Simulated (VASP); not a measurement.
# Fe in VASP: further runs

Runs on Fe. Level: PBE. Tasks: single point.

All numbers are computed with VASP 6.6.1; they aren't measurements. Logs are shortened: lines on timing, memory, paths and dates and some standing lists are left out, and cuts for length are marked.

### Step 1. The cell of the first run

The cell holds a slab with vacuum, 6 atoms: a = 2.452 Å, b = 2.452 Å, c = 26.010 Å, α = 90.00°, β = 90.00°, γ = 109.47°.

### Step 2. Single point, PBE, collinear spin, ferromagnetic start

Input file INCAR:

```
SYSTEM = Fe
PREC = Accurate ; ENCUT = 520
EDIFF = 1E-6 ; ISMEAR = -1
SIGMA = 0.1 ; LREAL = .False.
LASPH = .True. ; NELM = 150
ALGO = Normal ; ISIF = 2
LWAVE = .False. ; LCHARG = .True.
ISPIN = 2 ; MAGMOM = 2.5 2.5 2.5 2.5 2.5 2.5
LORBIT = 11 ; LMAXMIX = 4
LDIPOL = .True. ; IDIPOL = 3
DIPOL = 0.5 0.5 0.500 ; GGA = PE
LELF = .True. ; LVHAR = .True.
LVACPOTAV = .True. ; NBANDS = 37
```

Input file KPOINTS:

```
Automatic mesh
0
Gamma
  17 17 1
  0 0 0
```

Input file POSCAR:

```
Fe
1.0
    2.4520238885      0.0000000000      0.0000000000
   -0.8173412962      2.3117902923      0.0000000000
    0.0000000000      0.0000000000     26.0103000000
Fe
6
Direct
    0.2500000000      0.2500000000      0.3075695858
    0.7500000000      0.7500000000      0.3845417515
    0.2500000000      0.2500000000      0.4615139172
    0.7500000000      0.7500000000      0.5384860828
    0.2500000000      0.2500000000      0.6154582485
    0.7500000000      0.7500000000      0.6924304142
```

Potentials or basis: VASP PAW PBE potentials, release 64 (Fe).

Run with:

```
$ cat potpaw_PBE.64/Fe/POTCAR > POTCAR
$ mpirun -np 1 vasp_std > vasp.out
```

OUTCAR:

```text
SYSTEM = Fe
   PREC = Accurate
   ENCUT = 520
   EDIFF = 1E-6
   ISMEAR = -1
   LREAL = .False.
   LASPH = .True.
   NELM = 150
   ISIF = 2
   ISPIN = 2
   LORBIT = 11
   GGA = PE

 ion  position               nearest neighbor table
   1  0.250  0.250  0.308-   2 2.45   2 2.45   2 2.83   2 2.83
   2  0.750  0.750  0.385-   1 2.45   3 2.45   1 2.45   3 2.45   1 2.83   3 2.83   1 2.83   3 2.83

   3  0.250  0.250  0.462-   4 2.45   4 2.45   2 2.45   2 2.45   4 2.83   4 2.83   2 2.83   2 2.83

   4  0.750  0.750  0.538-   3 2.45   3 2.45   5 2.45   5 2.45   3 2.83   3 2.83   5 2.83   5 2.83

   5  0.250  0.250  0.615-   4 2.45   6 2.45   4 2.45   6 2.45   4 2.83   6 2.83   4 2.83   6 2.83

   6  0.750  0.750  0.692-   5 2.45   5 2.45   5 2.83   5 2.83

  LATTYP: Found a base centered orthorhombic cell.
 ALAT       =     2.8313533042
 B/A-ratio  =     1.4142135624
 C/A-ratio  =     9.1865257372

  Lattice vectors:

 A1 = (   2.4520238885,   0.0000000000,   0.0000000000)
 A2 = (  -0.8173412962,   2.3117902923,   0.0000000000)
 A3 = (   0.0000000000,   0.0000000000,  26.0103000000)

Analysis of symmetry for initial positions (statically):
=====================================================================
 Subroutine PRICEL returns:
 Original cell was already a primitive cell.

 Routine SETGRP: Setting up the symmetry group for a
 base centered orthorhombic supercell.

 Subroutine GETGRP returns: Found  8 space group operations
 (whereof  4 operations were pure point group operations)
 out of a pool of  8 trial point group operations.

The static configuration has the point symmetry C_2h.
 The point group associated with its full space group is D_2h.

Analysis of symmetry for dynamics (positions and initial velocities):
=====================================================================
 Subroutine PRICEL returns:
 Original cell was already a primitive cell.

 Routine SETGRP: Setting up the symmetry group for a
 base centered orthorhombic supercell.

 Subroutine GETGRP returns: Found  8 space group operations
 (whereof  4 operations were pure point group operations)
 out of a pool of  8 trial point group operations.

The dynamic configuration has the point symmetry C_2h.
 The point group associated with its full space group is D_2h.

Analysis of structural, dynamic, and magnetic symmetry:
=====================================================================
 Subroutine PRICEL returns:
 Original cell was already a primitive cell.

 Routine SETGRP: Setting up the symmetry group for a
[... 155 lines left out ...]

 Free energy of the ion-electron system (eV)
  ---------------------------------------------------
  ext. energy  EPLUGINS =         0.00000000
  ---------------------------------------------------
  free energy    TOTEN  =       -47.82744886 eV

  energy without entropy =      -47.61506490  energy(sigma->0) =      -47.72125688

 E-fermi :   0.2507     XC(G=0):  -6.8354

 val. band max:        0.2470176931   @ k =   0.2353   0.2353   0.0000
 cond. band min:       0.2547806631   @ k =   0.2941   0.1765   0.0000
 fundamental gap:      0.0077629699
 Fermi energy:         0.2506983966

 spin component 1

 k-point     1 :       0.0000    0.0000    0.0000
  band No.  band energies     occupation
      1      -7.9683      1.00000
      2      -7.3341      1.00000
      3      -6.3361      1.00000
      4      -5.3238      1.00000
      5      -4.7898      1.00000
      6      -4.6760      1.00000
[... 925 lines left out ...]
     35       0.3380      0.29464
     36       1.0235      0.00044

 [... further k-points ...]

 spin component 2

 k-point     1 :       0.0000    0.0000    0.0000
  band No.  band energies     occupation
      1      -7.7920      1.00000
      2      -7.1209      1.00000
      3      -6.0561      1.00000
      4      -4.8292      1.00000
      5      -3.8474      1.00000
      6      -3.4514      1.00000
[... 925 lines left out ...]
     35       2.5579      0.00000
     36       2.8116      0.00000

 [... further k-points ...]

 [bands above 36 left out]

------------------------ aborting loop because EDIFF is reached ----------------------------------------

  FORCE on cell =-STRESS in cart. coord.  units (eV):
  Direction    XX          YY          ZZ          XY          YZ          ZX
  --------------------------------------------------------------------------------------
  -------------------------------------------------------------------------------------
  Total       -0.8306374     -1.0336909     -0.1822525     -0.2871610      0.0000000      0.0000000
  in kB       -9.0261713    -11.2326639     -1.9804574     -3.1204519      0.0000000      0.0000000
  external PRESSURE =      -7.4130975 kB  Pullay stress =       0.0000000 kB

 VOLUME and BASIS-vectors are now :
 -----------------------------------------------------------------------------
  energy-cutoff  :      520.00
  volume of cell :      147.44
      direct lattice vectors                 reciprocal lattice vectors
     2.452023888  0.000000000  0.000000000     0.407826369  0.144188396  0.000000000
    -0.817341296  2.311790292  0.000000000     0.000000000  0.432565187  0.000000000
     0.000000000  0.000000000 26.010300000     0.000000000  0.000000000  0.038446308

 POSITION                                       TOTAL-FORCE (eV/Angst)
 -----------------------------------------------------------------------------------
      0.40867      0.57795      7.99998         0.000000      0.000000      0.047469
      1.22601      1.73384     10.00205        -0.000000     -0.000000     -0.086853
      0.40867      0.57795     12.00412        -0.000000     -0.000000      0.109477
      1.22601      1.73384     14.00618         0.000000     -0.000000     -0.109477
      0.40867      0.57795     16.00825         0.000000     -0.000000      0.086853
      1.22601      1.73384     18.01032        -0.000000      0.000000     -0.047469
 -----------------------------------------------------------------------------------
    total drift:                                0.000000      0.000000      0.000000

  FREE ENERGIE OF THE ION-ELECTRON SYSTEM (eV)
  ---------------------------------------------------
  free  energy   TOTEN  =       -47.8274488605 eV

  energy  without entropy=      -47.6150648991  energy(sigma->0) =      -47.72125688

 vacuum level on the upper side and lower side of the slab         5.017         5.017

 total charge

# of ion       s       p       d       tot
------------------------------------------
    1        0.477   0.399   6.217   7.093
    2        0.485   0.535   6.251   7.271
    3        0.487   0.542   6.241   7.269
    4        0.487   0.542   6.241   7.269
    5        0.485   0.535   6.251   7.271
    6        0.477   0.399   6.217   7.093
--------------------------------------------------
tot          2.899   2.952  37.418  43.268

 magnetization (x)

# of ion       s       p       d       tot
------------------------------------------
    1       -0.004  -0.015   2.571   2.552
    2       -0.015  -0.055   2.327   2.257
    3       -0.013  -0.056   2.227   2.158
    4       -0.013  -0.056   2.227   2.158
    5       -0.015  -0.055   2.327   2.257
    6       -0.004  -0.015   2.571   2.552
--------------------------------------------------
tot         -0.063  -0.253  14.250  13.933
```

stdout:

```text
POSCAR found type information on POSCAR Fe
 POSCAR found :  1 types and       6 ions
 scaLAPACK will be used
 LDA part: xc-table for (Slater+PW92), standard interpolation
 POSCAR, INCAR and KPOINTS ok, starting setup
 FFT: planning ... GRIDC
[... 26 lines left out ...]
|     the parameter NBANDS in file INCAR to ensure that the highest band      |
|     is unoccupied at all k-points. It is always recommended to include      |
|     a few unoccupied bands to accelerate the convergence of                 |
|     molecular-dynamics runs (even for insulators or semiconductors),        |
|     since the presence of unoccupied bands improves wavefunction            |
|     prediction and helps to suppress 'band-crossings'.                      |
|                                                                             |
 -----------------------------------------------------------------------------
```

It took 37 min on 1 thread of Intel Xeon Platinum 8259CL at 2.50GHz (Skylake/Cascade Lake), shared host; peak memory 0.7 GiB.

What came out:

```
Free energy                                           : -47.8274 eV
Largest force                                         : 0.109 eV/Å
Net moment                                            : 14.04 μB per cell
Site moments                                          : Fe +2.55, +2.26, +2.16 μB
Valence electrons inside the program's atomic spheres : Fe 7.09, 7.27
```

Forces in eV/Å, atoms in the order of the input:
```
Fe   0.000  0.000  0.047
Fe   0.000  0.000 -0.087
Fe   0.000  0.000  0.109
Fe   0.000  0.000 -0.109
Fe   0.000  0.000  0.087
Fe   0.000  0.000 -0.047
```

### Step 3. Single point, PBE, collinear spin, ferromagnetic start

Input file INCAR:

```
ALGO = Normal
DIPOL = 0.5 0.5 0.500
EDIFF = 1E-6
ENCUT = 520
GGA = PE
IDIPOL = 3
ISIF = 2
ISMEAR = -1
ISPIN = 2
LASPH = T
LCHARG = T
LDIPOL = T
LELF = T
LMAXMIX = 4
LORBIT = 11
LREAL = F
LVACPOTAV = T
LVHAR = T
LWAVE = F
MAGMOM = 2.5 2.5 2.5 2.5 2.5 2.5
NBANDS = 37
NELM = 150
PREC = Accurate
SIGMA = 0.1
```

Input file KPOINTS:

```
k-points
0
Gamma
  17 17 1
```

Input file POSCAR:

```
Fe
1.0
    2.4520238885      0.0000000000      0.0000000000
   -0.8173412962      2.3117902923      0.0000000000
    0.0000000000      0.0000000000     26.0103000000
Fe
6
Direct
    0.2500000000      0.2500000000      0.3079195645
    0.7500000000      0.7500000000      0.3845628830
    0.2500000000      0.2500000000      0.4617939453
    0.7500000000      0.7500000000      0.5382061838
    0.2500000000      0.2500000000      0.6154371080
    0.7500000000      0.7500000000      0.6920803155
```

Potentials or basis: VASP PAW PBE potentials, release 64 (Fe).

Run with:

```
$ cat potpaw_PBE.64/Fe/POTCAR > POTCAR
$ mpirun -np 1 vasp_std > vasp.out
```

Run time: 32 min. Hardware: 1 thread of Intel Xeon Platinum 8259CL at 2.50GHz (Skylake/Cascade Lake), shared host; peak memory 0.7 GiB.

The run converged. Its results:

- Free energy: -47.8287 eV
- Largest force: 0.012 eV/Å
- Band gap on the k mesh: zero (filled and empty bands overlap)
- Net moment: 14.02 μB per cell
- Site moments: Fe +2.55, +2.26, +2.15 μB
- Valence electrons inside the program's atomic spheres: Fe 7.10, 7.27

Forces in eV/Å, atoms in the order of the input:
```
Fe   0.000  0.000  0.007
Fe   0.000  0.000 -0.012
Fe   0.000  0.000 -0.001
Fe   0.000  0.000  0.001
Fe   0.000  0.000  0.012
Fe   0.000  0.000 -0.007
```

Levels at points of the mesh, in eV from the Fermi level:
Spin up:
```
           k point  band 28  band 29  band 30  band 31  band 32  band 33  band 34  band 35
(0.00, 0.00, 0.00)    -1.06    -1.04    -1.02    -0.97    -0.92    -0.80    -0.27    -0.24
```
Spin down:
```
           k point  band 16  band 17  band 18  band 19  band 20  band 21
(0.00, 0.00, 0.00)    -0.32    -0.28    -0.25     0.22     0.23     0.61
```
